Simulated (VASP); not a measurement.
# CsI (Fm-3m) in VASP: a series of runs

The runs below take CsI through single point, with r2SCAN.

Program: VASP 6.6.1. These are calculated values, not measurements. Logs are shortened: lines on timing, memory, paths and dates and some standing lists are left out, and cuts for length are marked.

## Step 1: The cell of the first run

The structure is cubic, space group Fm-3m (No. 225). The conventional cell has a = 7.003 Å, b = 7.003 Å, c = 7.003 Å, α = 90.00°, β = 90.00°, γ = 90.00°. Cs (site symmetry m-3m) has 6 I at 3.50 Å within 4.6 Å. I (site symmetry m-3m) has 6 Cs at 3.50 Å within 4.6 Å.

## Step 2: Single point, r2SCAN

File POSCAR:

```
CsI
1.0
    3.5016713668      3.5016713668      0.0000000000
   -3.5016713668      3.5016713668      0.0000000000
    0.0000000000      3.5016713668      3.5016713668
Cs I
1 1
Direct
    0.0000000000      0.0000000000      0.0000000000
    0.5000000000      0.5000000000      0.0000000000
```

File INCAR.step1:

```
SYSTEM = CsI
  PREC = Accurate
  ENCUT = 550
  ISMEAR = 0
  SIGMA = 0.01
  LREAL = .False.
  LASPH = .True.
  NELM = 120
  NBANDS = 15
  GGA = PE
  ALGO = Normal
  EDIFF = 1E-5
  LWAVE = .True.
  LCHARG = .False.
  GGA_COMPAT = .False.
```

File INCAR.step2:

```
SYSTEM = CsI
  PREC = Accurate
  ENCUT = 550
  EDIFF = 1E-6
  ISMEAR = 0
  SIGMA = 0.01
  LREAL = .False.
  LASPH = .True.
  NELM = 120
  ALGO = Normal
  ISIF = 2
  LWAVE = .False.
  LCHARG = .False.
  METAGGA = R2SCAN
  LMIXTAU = .True.
  NBANDS = 15
  ISTART = 1
  GGA_COMPAT = .False.
```

File KPOINTS:

```
regular mesh
0
Gamma
  6 6 6
  0 0 0
```

Potentials or basis: VASP PAW PBE potentials, release 64 (Cs_sv, I).

Started as:

```bash
$ cat potpaw_PBE.64/Cs_sv/POTCAR potpaw_PBE.64/I/POTCAR > POTCAR
$ cp INCAR.step1 INCAR
$ mpirun -np 1 vasp_std > vasp.out
$ cp INCAR.step2 INCAR
$ mpirun -np 1 vasp_std > vasp.out
```

OUTCAR:

```text
SYSTEM = CsI
   PREC = Accurate
   ENCUT = 550
   EDIFF = 1E-6
   ISMEAR = 0
   LREAL = .False.
   LASPH = .True.
   NELM = 120
   ISIF = 2
   METAGGA = R2SCAN
   ISTART = 1

 ion  position               nearest neighbor table
   1  0.000  0.000  0.000-
   2  0.500  0.500  0.000-

  LATTYP: Found a face centered cubic cell.
 ALAT       =     7.0033427336

  Lattice vectors:

 A1 = (   0.0000000000,   3.5016713668,   3.5016713668)
 A2 = (   3.5016713668,   0.0000000000,   3.5016713668)
 A3 = (   3.5016713668,   3.5016713668,   0.0000000000)

Analysis of symmetry for initial positions (statically):
=====================================================================
 Subroutine PRICEL returns:
 Original cell was already a primitive cell.

 Routine SETGRP: Setting up the symmetry group for a
 face centered cubic supercell.

 Subroutine GETGRP returns: Found 48 space group operations
 (whereof 48 operations were pure point group operations)
 out of a pool of 48 trial point group operations.

The static configuration has the point symmetry O_h .

Analysis of symmetry for dynamics (positions and initial velocities):
=====================================================================
 Subroutine PRICEL returns:
 Original cell was already a primitive cell.

 Routine SETGRP: Setting up the symmetry group for a
 face centered cubic supercell.

 Subroutine GETGRP returns: Found 48 space group operations
 (whereof 48 operations were pure point group operations)
 out of a pool of 48 trial point group operations.

The dynamic configuration has the point symmetry O_h .

 Subroutine INISYM returns: Found 48 space group operations
 (whereof 48 operations are pure point group operations),
 and found     1 'primitive' translations

----------------------------------------------------------------------------------------

                                     Primitive cell

  volume of cell :      85.8729

  direct lattice vectors                    reciprocal lattice vectors
     3.501671367  3.501671367  0.000000000     0.142788956  0.142788956 -0.142788956
    -3.501671367  3.501671367  0.000000000    -0.142788956  0.142788956 -0.142788956
     0.000000000  3.501671367  3.501671367     0.000000000  0.000000000  0.285577913

  length of vectors
     4.952111138  4.952111138  4.952111138     0.247317727  0.247317727  0.285577913

  position of ions in fractional coordinates (direct lattice)
     0.000000000  0.000000000  0.000000000
     0.500000000  0.500000000  0.000000000

  ion indices of the primitive-cell ions
   primitive index   ion index
                 1           1
                 2           2

----------------------------------------------------------------------------------------

 KPOINTS: regular mesh

Automatic generation of k-mesh.
 Grid dimensions read from file:
 generate k-points for:    6    6    6

 Generating k-lattice:

  Cartesian coordinates                     Fractional coordinates (reciprocal lattice)
     0.023798159  0.023798159 -0.023798159     0.166666667  0.000000000  0.000000000
    -0.023798159  0.023798159 -0.023798159     0.000000000  0.166666667  0.000000000
     0.000000000  0.000000000  0.047596319     0.000000000  0.000000000  0.166666667

  Length of vectors
     0.041219621  0.041219621  0.047596319

  Shift w.r.t. Gamma in fractional coordinates (k-lattice)
     0.000000000  0.000000000  0.000000000

 Subroutine IBZKPT returns following result:
 ===========================================

 Found     16 irreducible k-points:

 Following reciprocal coordinates:
            Coordinates               Weight
  0.000000  0.000000  0.000000      1.000000
  0.166667  0.000000  0.000000      8.000000
  0.333333  0.000000  0.000000      8.000000
  0.500000  0.000000  0.000000      4.000000
  0.166667  0.166667  0.000000     12.000000
  0.333333  0.166667  0.000000     24.000000
[... 8 lines left out ...]
  0.500000  0.333333  0.166667     24.000000
  0.500000  0.500000  0.166667     12.000000
   k-points           NKPTS =     16   k-points in BZ     NKDIM =     16   number of bands    NBANDS=     15
   number of dos      NEDOS =    301   number of ions     NIONS =      2
   total plane-waves  NPLWV =  64000
   dimension x,y,z NGX =    40 NGY =   40 NGZ =   40
   dimension x,y,z NGXF=    80 NGYF=   80 NGZF=   80
   ions per type =               1   1
   NGX,Y,Z   is equivalent  to a cutoff of  13.43, 13.43, 13.43 a.u.
   NGXF,Y,Z  is equivalent  to a cutoff of  26.86, 26.86, 26.86 a.u.
 SYSTEM =  CsI
   PREC   = accura    normal or accurate (medium, high low for compatibility)
   ISTART =      1    job   : 0-new  1-cont  2-samecut
   ICHARG =      0    charge: 1-file 2-atom 10-const
   ISPIN  =      1    spin polarized calculation?
   LNONCOLLINEAR =      F non collinear calculations
   LSORBIT =      F    spin-orbit coupling
   LASPH  =      T    aspherical Exc in radial PAW
   ENCUT  =  550.0 eV  40.42 Ry    6.36 a.u.   9.47  9.47  9.47*2*pi/ulx,y,z
   NELM   =    120;   NELMIN=  2; NELMDL=  0     # of ELM steps
   EDIFF  = 0.1E-05   stopping-criterion for ELM
   LREAL  =      F    real-space projection
   EDIFFG = 0.1E-04   stopping-criterion for IOM
   NSW    =      0    number of steps for IOM
   IBRION =     -1    ionic relax: 0-MD 1-quasi-New 2-CG
   NFREE  =      0    steps in history (QN), initial steepest desc. (CG)
   ISIF   =      2    stress and relaxation
   ISYM   =      2    0-nonsym 1-usesym 2-fastsym
   POTIM  = 0.5000    time-step for ionic-motion
   TEBEG  =    0.0;   TEEND  =   0.0 temperature during run
   PSTRESS=    0.0 pullay stress
   NELECT =      16.0000    total number of electrons
   NUPDOWN=      -1.0000    fix difference up-down
   EMIN   =  10.00;   EMAX   =-10.00  energy-range for DOS
   EFERMI =   0.00;   METHOD = LEGACY
   ISMEAR =     0;   SIGMA  =   0.01  broadening in eV -4-tet -1-fermi 0-gaus
   EFERMI_NEDOS =   21; number of points for ismear=-14 and -15
   IALGO  =     38    algorithm
   IMIX   =      4    mixing-type and parameters
     AMIX     =   0.40;   BMIX     =  1.00
     AMIX_MAG =   1.60;   BMIX_MAG =  1.00
  volume/ion in A,a.u.               =      42.94       289.75
  Fermi-wavevector in a.u.,A,eV,Ry     =   0.935038  1.766966 11.895530  0.874297
  Thomas-Fermi vector in A             =   2.061905
   LORBIT       =      0    0 simple, 1 ext, 2 COOP (PROOUT), +10 PAW based schemes
   METAGGA = R2SCAN    functional components
   LHFCALC =     F    Hartree Fock is set to
   AEXX    =    0.0000 exact exchange contribution
   IVDW    =     0    specifies the selected vdW correction
   LEPSILON=     F    determine dielectric tensor
   LRPA    =     F    only Hartree local field effects (RPA)
 non-spin polarized calculation
 Gauss-broadening in eV      SIGMA  =   0.01
  energy-cutoff  :      550.00
  volume of cell :       85.87
 maximum number of plane-waves:      2565
 NGX is ok and might be reduce to    40
   NGX = 19   NGY = 19   NGZ = 19

 number of electron      15.9999999 magnetization

 Free energy of the ion-electron system (eV)
  ---------------------------------------------------
  ext. energy  EPLUGINS =         0.00000000
  ---------------------------------------------------
  free energy    TOTEN  =       -52.59717013 eV

  energy without entropy =      -52.59717013  energy(sigma->0) =      -52.59717013

 E-fermi :   0.8233     XC(G=0):  -8.4884

 val. band max:        0.7605732971   @ k =   0.0000   0.0000   0.0000
 cond. band min:       4.9665156485   @ k =   0.5000   0.5000   0.0000
 fundamental gap:      4.2059423514
 Fermi energy:         0.8233075745

 k-point     1 :       0.0000    0.0000    0.0000
  band No.  band energies     occupation
      1     -19.2857      2.00000
      2     -10.1104      2.00000
      3      -5.7562      2.00000
      4      -5.7562      2.00000
      5      -5.7562      2.00000
      6       0.7606      2.00000
      7       0.7606      2.00000
      8       0.7606      2.00000
      9       6.0553      0.00000
     10       6.6707      0.00000
     11       6.6707      0.00000
     12       6.6707      0.00000
     13       7.6240      0.00000
     14       7.6240      0.00000
     15      10.0886      0.00000

 k-point     2 :       0.1667    0.0000    0.0000
  band No.  band energies     occupation
      1     -19.2733      2.00000
      2     -10.1718      2.00000
      3      -5.7523      2.00000
      4      -5.7523      2.00000
      5      -5.6853      2.00000
      6       0.3431      2.00000
      7       0.5444      2.00000
      8       0.5444      2.00000
      9       6.5513      0.00000
     10       6.9027      0.00000
     11       7.0395      0.00000
     12       7.0395      0.00000
     13       8.2652      0.00000
     14       8.2652      0.00000
     15      11.1445      0.00000

 k-point     3 :       0.3333    0.0000    0.0000
  band No.  band energies     occupation
      1     -19.2482      2.00000
      2     -10.2905      2.00000
      3      -5.7437      2.00000
      4      -5.7437      2.00000
      5      -5.5436      2.00000
      6      -0.3267      2.00000
      7       0.1676      2.00000
      8       0.1676      2.00000
      9       6.9064      0.00000
     10       8.0832      0.00000
     11       8.0832      0.00000
     12       8.2553      0.00000
     13       9.8406      0.00000
     14       9.8406      0.00000
     15      12.2053      0.00000
[... 199 lines left out ...]
 k-point    15 :       0.5000    0.3333    0.1667
  band No.  band energies     occupation
      1     -19.2257      2.00000
      2     -10.2220      2.00000
      3      -6.0653      2.00000
      4      -6.0274      2.00000
      5      -5.6219      2.00000
      6      -0.1540      2.00000
      7       0.4149      2.00000
      8       0.4870      2.00000
      9       6.9815      0.00000
     10       7.1084      0.00000
     11       9.4425      0.00000
     12       9.4808      0.00000
     13      10.0809      0.00000
     14      11.2286      0.00000
     15      11.7497      0.00000

 k-point    16 :       0.5000    0.5000    0.1667
  band No.  band energies     occupation
      1     -19.2227      2.00000
      2     -10.1554      2.00000
      3      -6.2467      2.00000
      4      -6.0754      2.00000
      5      -5.7202      2.00000
      6       0.1234      2.00000
      7       0.6294      2.00000
      8       0.6764      2.00000
      9       5.8566      0.00000
     10       8.0539      0.00000
     11       8.8699      0.00000
     12       9.5459      0.00000
     13      10.4625      0.00000
     14      10.7166      0.00000
     15      11.9333      0.00000

------------------------ aborting loop because EDIFF is reached ----------------------------------------

  FORCE on cell =-STRESS in cart. coord.  units (eV):
  Direction    XX          YY          ZZ          XY          YZ          ZX
  --------------------------------------------------------------------------------------
  -------------------------------------------------------------------------------------
  Total        3.8121151      3.8121151      3.8121151      0.0000000      0.0000000      0.0000000
  in kB       71.1246974     71.1246974     71.1246974      0.0000000      0.0000000      0.0000000
  external PRESSURE =      71.1246974 kB  Pullay stress =       0.0000000 kB

 VOLUME and BASIS-vectors are now :
 -----------------------------------------------------------------------------
  energy-cutoff  :      550.00
  volume of cell :       85.87
      direct lattice vectors                 reciprocal lattice vectors
     3.501671367  3.501671367  0.000000000     0.142788956  0.142788956 -0.142788956
    -3.501671367  3.501671367  0.000000000    -0.142788956  0.142788956 -0.142788956
     0.000000000  3.501671367  3.501671367     0.000000000  0.000000000  0.285577913

 POSITION                                       TOTAL-FORCE (eV/Angst)
 -----------------------------------------------------------------------------------
      0.00000      0.00000      0.00000        -0.000000      0.000000      0.000000
      0.00000      3.50167      0.00000         0.000000     -0.000000      0.000000
 -----------------------------------------------------------------------------------
    total drift:                                0.000000     -0.000000     -0.000000

  FREE ENERGIE OF THE ION-ELECTRON SYSTEM (eV)
  ---------------------------------------------------
  free  energy   TOTEN  =       -52.5971701254 eV

  energy  without entropy=      -52.5971701254  energy(sigma->0) =      -52.59717013
```

Wall time 3.1 min (1 thread of Intel Xeon 8259CL, shared host); peak memory 0.26 GiB.

What came out:

- Free energy: -52.5972 eV
- Pressure: 7.1 GPa
- Band gap on the k mesh: 4.21 eV

Levels at points of the mesh, in eV from the valence-band top:
| k point | band 5 | band 6 | band 7 | band 8 | band 9 | band 10 | band 11 | band 12 |
| --- | --- | --- | --- | --- | --- | --- | --- | --- |
| (0.00, 0.00, 0.00) | -6.52 | 0.00 | 0.00 | 0.00 | 5.29 | 5.91 | 5.91 | 5.91 |
| (0.50, 0.00, 0.00) | -6.23 | -1.37 | -0.76 | -0.76 | 6.79 | 7.49 | 8.55 | 8.55 |
| (0.50, 0.50, 0.00) | -6.75 | -0.12 | 0.00 | 0.00 | 4.21 | 7.74 | 8.00 | 9.24 |

Caveat: the cell stands under pressure; the PAW data sets were made with another functional, which shifts forces and pressure a little; spin-orbit coupling is left out, which moves the levels of the heavy elements.

## Step 3: Single point, r2SCAN

POSCAR is that of step 2.

File INCAR.step1:

```
PREC = Accurate
ENCUT = 550
ISMEAR = 0
SIGMA = 0.01
LREAL = False
LASPH = True
NELM = 120
NBANDS = 15
GGA = PE
ALGO = Normal
EDIFF = 1E-5
LWAVE = True
LCHARG = False
GGA_COMPAT = False
```

File INCAR.step2:

```
PREC = Accurate
ENCUT = 550
EDIFF = 1E-6
ISMEAR = 0
SIGMA = 0.01
LREAL = False
LASPH = True
NELM = 120
ALGO = Normal
ISIF = 2
LWAVE = False
LCHARG = False
METAGGA = R2SCAN
LMIXTAU = True
NBANDS = 15
ISTART = 1
GGA_COMPAT = False
```

File KPOINTS:

```
Automatic mesh
0
Gamma
  6 6 6
```

Potentials or basis: VASP PAW PBE potentials, release 64 (Cs_sv, I).

Started as:

```bash
$ cat potpaw_PBE.64/Cs_sv/POTCAR potpaw_PBE.64/I/POTCAR > POTCAR
$ cp INCAR.step1 INCAR
$ mpirun -np 1 vasp_std > vasp.out
$ cp INCAR.step2 INCAR
$ mpirun -np 1 vasp_std > vasp.out
```

Run time: 2.8 min. Hardware: 1 thread of Intel Xeon 8259CL, shared host; peak memory 0.26 GiB.

Results (log left out):

- Free energy: -52.5972 eV
- Pressure: 7.1 GPa
- Band gap on the k mesh: 4.21 eV

Levels at points of the mesh, in eV from the valence-band top:
```tsv
k point	band 6	band 7	band 8	band 9	band 10	band 11
(0.00, 0.00, 0.00)	0.00	0.00	0.00	5.29	5.91	5.91
(0.50, 0.00, 0.00)	-1.37	-0.76	-0.76	6.79	7.49	8.55
(0.50, 0.50, 0.00)	-0.12	0.00	0.00	4.21	7.74	8.00
```

Caveat: the cell stands under pressure; the PAW data sets were made with another functional, which shifts forces and pressure a little; spin-orbit coupling is left out, which moves the levels of the heavy elements.

(Part 1 of 2 ends here.)
